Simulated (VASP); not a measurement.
## TiSi (rocksalt type): single point with PBEsol

Crystal: TiSi (rocksalt type).

```
CELL_PARAMETERS angstrom
0.00000 2.51882 2.51882
2.51882 0.00000 2.51882
2.51882 2.51882 0.00000
ATOMIC_POSITIONS crystal
Ti 0.00000 0.00000 0.00000
Si 0.50000 0.50000 0.50000
```

```
Program             : VASP 6.6.1
Task                : single point
Functional          : PBEsol
Potentials or basis : VASP PAW PBE potentials, release 64 (Ti_sv, Si)
Cutoff              : 500 eV
k mesh              : 13 × 13 × 13
Occupations         : fermi-dirac, width 0.08 eV
Spin                : no spin polarisation
```

The pressure is 0.1 GPa and the band gap on the k mesh is zero (bands 8 and 9 overlap by 0.55 eV).

Levels at points of the mesh, in eV from the Fermi level:
```csv
k point,band 6,band 7,band 8,band 9,band 10,band 11
"(0.00, 0.00, 0.00)",-0.02,-0.02,-0.02,0.38,0.38,3.48
```

It took 62 s on 1 thread of Intel Xeon 8259CL (shared host), peak memory 0.18 GiB.

Caveat: the PAW data sets were made with another functional, which shifts forces and pressure a little.
